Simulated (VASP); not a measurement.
## Si: single point with PBE

The system is Si.

```
CELL_PARAMETERS angstrom
2.41097 0.00000 0.00000
-1.20548 2.08796 0.00000
0.00000 0.00000 4.09589
ATOMIC_POSITIONS crystal
Si 0.33333 0.66667 0.25000
Si 0.66667 0.33333 0.75000
```

This isn't the form of Si at room conditions, which is diamond.

```json
{"Program": "VASP 6.6.1", "Task": "single point", "Functional": "PBE", "Potentials or basis": "VASP PAW PBE potentials, release 64 (Si)", "Cutoff": "500 eV", "k mesh": "13 × 13 × 7", "Occupations": "gaussian, width 0.1 eV", "Spin": "no spin polarisation", "Dipole correction": "no", "Further INCAR settings": "ALGO = Normal; EDIFF = 1e-06; NBANDS = 11"}
```

```json
{
 "Pressure": "61.8 GPa",
 "Band gap on the k mesh": "zero (bands 4 and 5 overlap by 15.05 eV)"
}
```

Stress tensor (GPa, compression positive):
```
62.31  0.00  0.00
 0.00 62.31  0.00
 0.00  0.00 60.86
```

Levels at points of the mesh, in eV from the Fermi level:
```
           k point  band 1  band 2  band 3  band 4  band 5  band 6  band 7  band 8
(0.00, 0.00, 0.00)  -17.90   -9.54   -9.35   11.90   11.90   12.01   12.11   12.11
```

Wall time 8.6 s on 1 thread of AMD EPYC 7R13 Processor (Zen 3), with other jobs on the host, peak memory 0.1 GiB.

Caveat: the cell stands under pressure.
